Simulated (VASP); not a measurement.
# ZrO (Cmmm) in VASP: single point with r2SCAN+U

Aim: the single point of ZrO with r2SCAN+U.

Everything below comes from runs of VASP 6.6.1. Logs are shortened: lines on timing, memory, paths and dates and some standing lists are left out, and cuts for length are marked.

### 1 The cell of the first run

The structure is orthorhombic, space group Cmmm (No. 65). Conventional cell: a = 3.653 Å, b = 5.838 Å, c = 2.620 Å, α = 90.00°, β = 90.00°, γ = 90.00°. Within 2.4 Å of Zr (site symmetry mmm) lie 2 O at 1.83 Å. Within 2.4 Å of O (site symmetry mmm) lie 2 Zr at 1.83 Å.

### 2 Single point, r2SCAN+U, non-collinear spin, zero start, spin-orbit coupling

POSCAR reads:

```
ZrO
1.0
    1.8266398600     -2.9188492700      0.0000000000
    1.8266398600      2.9188492700      0.0000000000
    0.0000000000      0.0000000000      2.6199383700
Zr O
1 1
Direct
    0.0000000000      0.0000000000      0.0000000000
    0.5000000000      0.5000000000      0.0000000000
```

INCAR.step1 reads:

```
  PREC = Accurate
  ENCUT = 660
  ISMEAR = 1
  SIGMA = 0.05
  LREAL = F
  LASPH = T
  NELM = 200
  MAGMOM = 0 0 0 0 0 0
  LSORBIT = T
  GGA_COMPAT = F
  LMAXMIX = 4
  LDAU = T
  LDAUTYPE = 2
  LDAUL = 2 -1
  LDAUU = 1 0
  LDAUJ = 0 0
  NBANDS = 30
  GGA = PE
  ALGO = Normal
  EDIFF = 1E-5
  LWAVE = T
  LCHARG = F
```

INCAR.step2 reads:

```
  PREC = Accurate
  ENCUT = 660
  EDIFF = 1E-6
  ISMEAR = 1
  SIGMA = 0.05
  LREAL = F
  LASPH = T
  NELM = 200
  ALGO = Normal
  ISIF = 2
  LWAVE = F
  LCHARG = F
  MAGMOM = 0 0 0 0 0 0
  LORBIT = 11
  LSORBIT = T
  GGA_COMPAT = F
  LORBMOM = T
  LMAXMIX = 4
  LDAU = T
  LDAUTYPE = 2
  LDAUL = 2 -1
  LDAUU = 1 0
  LDAUJ = 0 0
  LDAUPRINT = 1
  METAGGA = R2SCAN
  LMIXTAU = T
  NBANDS = 30
  ISTART = 1
```

KPOINTS reads:

```
regular mesh
0
Gamma
  7 7 8
```

Potentials or basis: VASP PAW PBE potentials, release 64 (Zr_sv, O).

The run is started by

```bash
> cat potpaw_PBE.64/Zr_sv/POTCAR potpaw_PBE.64/O/POTCAR > POTCAR
> cp INCAR.step1 INCAR
> mpirun -np 1 vasp_ncl > vasp.out
> cp INCAR.step2 INCAR
> mpirun -np 1 vasp_ncl > vasp.out
```

OUTCAR:

```text
PREC = Accurate
   ENCUT = 660
   EDIFF = 1E-6
   ISMEAR = 1
   LREAL = F
   LASPH = T
   NELM = 200
   ISIF = 2
   LORBIT = 11
   LSORBIT = T
   METAGGA = R2SCAN
   ISTART = 1

 ion  position               nearest neighbor table
   1  0.000  0.000  0.000-   2 1.83   2 1.83   2 2.92   2 2.92
   2  0.500  0.500  0.000-   1 1.83   1 1.83   1 2.92   1 2.92

  LATTYP: Found a base centered orthorhombic cell.
 ALAT       =     3.6532797200
 B/A-ratio  =     1.5979336343
 C/A-ratio  =     0.7171469394

  Lattice vectors:

 A1 = (   1.8266398600,  -2.9188492700,   0.0000000000)
 A2 = (   1.8266398600,   2.9188492700,   0.0000000000)
 A3 = (   0.0000000000,   0.0000000000,   2.6199383700)

Analysis of symmetry for initial positions (statically):
=====================================================================
 Subroutine PRICEL returns:
 Original cell was already a primitive cell.

 Routine SETGRP: Setting up the symmetry group for a
 base centered orthorhombic supercell.

 Subroutine GETGRP returns: Found  8 space group operations
 (whereof  8 operations were pure point group operations)
 out of a pool of  8 trial point group operations.

The static configuration has the point symmetry D_2h.

Analysis of symmetry for dynamics (positions and initial velocities):
=====================================================================
 Subroutine PRICEL returns:
 Original cell was already a primitive cell.

 Routine SETGRP: Setting up the symmetry group for a
 base centered orthorhombic supercell.

 Subroutine GETGRP returns: Found  8 space group operations
 (whereof  8 operations were pure point group operations)
 out of a pool of  8 trial point group operations.

The dynamic configuration has the point symmetry D_2h.

Analysis of structural, dynamic, and magnetic symmetry:
=====================================================================
 Subroutine PRICEL returns:
 Original cell was already a primitive cell.

 Routine SETGRP: Setting up the symmetry group for a
 base centered orthorhombic supercell.

 Subroutine GETGRP returns: Found  8 space group operations
 (whereof  8 operations were pure point group operations)
 out of a pool of  8 trial point group operations.

The overall configuration has the point symmetry D_2h.

 Subroutine INISYM returns: Found  8 space group operations
 (whereof  8 operations are pure point group operations),
 and found     1 'primitive' translations

----------------------------------------------------------------------------------------

                                     Primitive cell

  volume of cell :      27.9374

  direct lattice vectors                    reciprocal lattice vectors
     1.826639860 -2.918849270  0.000000000     0.273726645 -0.171300384  0.000000000
     1.826639860  2.918849270  0.000000000     0.273726645  0.171300384  0.000000000
     0.000000000  0.000000000  2.619938370     0.000000000  0.000000000  0.381688368

  length of vectors
     3.443297001  3.443297001  2.619938370     0.322908807  0.322908807  0.381688368

  position of ions in fractional coordinates (direct lattice)
     0.000000000  0.000000000  0.000000000
     0.500000000  0.500000000  0.000000000

  ion indices of the primitive-cell ions
   primitive index   ion index
                 1           1
                 2           2

----------------------------------------------------------------------------------------

 KPOINTS: regular mesh

Automatic generation of k-mesh.
 Grid dimensions read from file:
[... 158 lines left out ...]
  o =  0.3764  v = -0.0000 -0.0104 -0.0000 -0.0026  0.0000  0.0017  0.0000  0.2874  0.0000 -0.2260      0.0000  0.0041  0.0000 -0.0066  0.0000 -0.0007 -0.0000  0.7316  0.0000 -0.5752

 number of electron      18.0000001 magnetization      -0.0000000      0.0000000      0.0000000

 Free energy of the ion-electron system (eV)
  ---------------------------------------------------
  ext. energy  EPLUGINS =         0.00000000
  ---------------------------------------------------
  free energy    TOTEN  =       -29.68855137 eV

  energy without entropy =      -29.68852004  energy(sigma->0) =      -29.68854092

 E-fermi :   9.5018     XC(G=0): -12.0200

 val. band max:        9.4824162966   @ k =  -0.2857   0.1429   0.2500
 cond. band min:       9.5375660456   @ k =  -0.1429   0.1429   0.0000
 fundamental gap:      0.0551497490
 Fermi energy:         9.5017782738

 k-point     1 :       0.0000    0.0000    0.0000
  band No.  band energies     occupation
      1     -41.3475      1.00000
      2     -41.3475      1.00000
      3     -19.8940      1.00000
      4     -19.8940      1.00000
      5     -18.3615      1.00000
      6     -18.3615      1.00000
[... 781 lines left out ...]
     29      22.0711      0.00000
     30      22.0711      0.00000

 [... further k-points ...]

------------------------ aborting loop because EDIFF is reached ----------------------------------------

  FORCE on cell =-STRESS in cart. coord.  units (eV):
  Direction    XX          YY          ZZ          XY          YZ          ZX
  --------------------------------------------------------------------------------------
  -------------------------------------------------------------------------------------
  Total       26.4553148     -0.2703391      8.5003440     -0.0000000      0.0000000      0.0000000
  in kB     1517.1825764    -15.5036434    487.4851784     -0.0000000      0.0000000      0.0000000
  external PRESSURE =     663.0547038 kB  Pullay stress =       0.0000000 kB

 VOLUME and BASIS-vectors are now :
 -----------------------------------------------------------------------------
  energy-cutoff  :      660.00
  volume of cell :       27.94
      direct lattice vectors                 reciprocal lattice vectors
     1.826639860 -2.918849270  0.000000000     0.273726645 -0.171300384  0.000000000
     1.826639860  2.918849270  0.000000000     0.273726645  0.171300384  0.000000000
     0.000000000  0.000000000  2.619938370     0.000000000  0.000000000  0.381688368

 POSITION                                       TOTAL-FORCE (eV/Angst)
 -----------------------------------------------------------------------------------
      0.00000      0.00000      0.00000         0.000000     -0.000000      0.000000
      1.82664      0.00000      0.00000        -0.000000      0.000000      0.000000
 -----------------------------------------------------------------------------------
    total drift:                                0.000000      0.000000      0.000000

  FREE ENERGIE OF THE ION-ELECTRON SYSTEM (eV)
  ---------------------------------------------------
  free  energy   TOTEN  =       -29.6885513671 eV

  energy  without entropy=      -29.6885200368  energy(sigma->0) =      -29.68854092

 orbital moment (x)

 # of ion     p       d       tot
 ----------------------------------------
  1         0.000   0.000   0.000
  2         0.000   0.000   0.000
 ----------------------------------------
            0.000   0.000   0.000

 orbital moment (y)

 # of ion     p       d       tot
 ----------------------------------------
  1         0.000   0.000   0.000
  2         0.000   0.000   0.000
 ----------------------------------------
            0.000   0.000   0.000

 orbital moment (z)

 # of ion     p       d       tot
 ----------------------------------------
  1         0.000   0.000   0.000
  2         0.000   0.000   0.000
 ----------------------------------------
            0.000   0.000   0.000

 Spin-Orbit-Coupling matrix elements

 Ion:    1  E_soc:     -0.1383488
 l=   1
     0.0000000    -0.0222669    -0.0221011
    -0.0222669     0.0000000    -0.0227960
    -0.0221011    -0.0227960     0.0000000
 l=   2
     0.0000000    -0.0001447     0.0000000    -0.0000462    -0.0003200
    -0.0001447     0.0000000    -0.0006407    -0.0002186    -0.0002260
     0.0000000    -0.0006407     0.0000000    -0.0003485     0.0000000
    -0.0000462    -0.0002186    -0.0003485     0.0000000    -0.0000657
    -0.0003200    -0.0002260     0.0000000    -0.0000657     0.0000000
 l=   3
     0.0000000     0.0000000     0.0000000     0.0000000     0.0000000     0.0000000     0.0000000
     0.0000000     0.0000000     0.0000000     0.0000000     0.0000000     0.0000000     0.0000000
     0.0000000     0.0000000     0.0000000     0.0000000     0.0000000     0.0000000     0.0000000
     0.0000000     0.0000000     0.0000000     0.0000000     0.0000000     0.0000000     0.0000000
     0.0000000     0.0000000     0.0000000     0.0000000     0.0000000     0.0000000     0.0000000
     0.0000000     0.0000000     0.0000000     0.0000000     0.0000000     0.0000000     0.0000000
     0.0000000     0.0000000     0.0000000     0.0000000     0.0000000     0.0000000     0.0000000

 Ion:    2  E_soc:     -0.0003256
 l=   1
     0.0000000    -0.0000040    -0.0000796
    -0.0000040     0.0000000    -0.0000792
    -0.0000796    -0.0000792     0.0000000
 l=   2
     0.0000000     0.0000000     0.0000000     0.0000000     0.0000000
     0.0000000     0.0000000     0.0000000     0.0000000     0.0000000
     0.0000000     0.0000000     0.0000000     0.0000000     0.0000000
     0.0000000     0.0000000     0.0000000     0.0000000     0.0000000
     0.0000000     0.0000000     0.0000000     0.0000000     0.0000000
 l=   3
     0.0000000     0.0000000     0.0000000     0.0000000     0.0000000     0.0000000     0.0000000
     0.0000000     0.0000000     0.0000000     0.0000000     0.0000000     0.0000000     0.0000000
     0.0000000     0.0000000     0.0000000     0.0000000     0.0000000     0.0000000     0.0000000
     0.0000000     0.0000000     0.0000000     0.0000000     0.0000000     0.0000000     0.0000000
     0.0000000     0.0000000     0.0000000     0.0000000     0.0000000     0.0000000     0.0000000
     0.0000000     0.0000000     0.0000000     0.0000000     0.0000000     0.0000000     0.0000000
     0.0000000     0.0000000     0.0000000     0.0000000     0.0000000     0.0000000     0.0000000

 total charge

# of ion       s       p       d       tot
------------------------------------------
    1        2.251   6.049   2.043  10.343
    2        1.612   3.626   0.000   5.238
--------------------------------------------------
tot          3.863   9.675   2.043  15.581

 magnetization (x)

# of ion       s       p       d       tot
------------------------------------------
    1        0.000   0.000   0.000   0.000
    2        0.000   0.000   0.000   0.000
--------------------------------------------------
tot          0.000   0.000   0.000   0.000

 magnetization (y)

# of ion       s       p       d       tot
------------------------------------------
    1        0.000   0.000   0.000   0.000
    2        0.000   0.000   0.000   0.000
--------------------------------------------------
tot          0.000   0.000   0.000   0.000

 magnetization (z)

# of ion       s       p       d       tot
------------------------------------------
    1       -0.000  -0.000  -0.000  -0.000
    2        0.000   0.000   0.000   0.000
--------------------------------------------------
tot         -0.000  -0.000  -0.000  -0.000
```

It took 34 min on 1 thread of Oxide Virtual Turin-like, shared host; peak memory 0.34 GiB.

Results:

```
Free energy                                           : -29.6886 eV
Pressure                                              : 66.3 GPa
Net moment                                            : 0.00 μB per cell
Valence electrons inside the program's atomic spheres : Zr 10.34; O 5.24
```

Stress tensor (GPa, compression positive):
```
151.72   0.00   0.00
  0.00  -1.55   0.00
  0.00   0.00  48.75
```

Moments on the atoms (μB; x, y, z):
```
Zr  0.00 0.00 0.00
O   0.00 0.00 0.00
```

Caveat: the stress differs along the axes, from -2 to 152 GPa; the PAW data sets were made with another functional, which shifts forces and pressure a little.
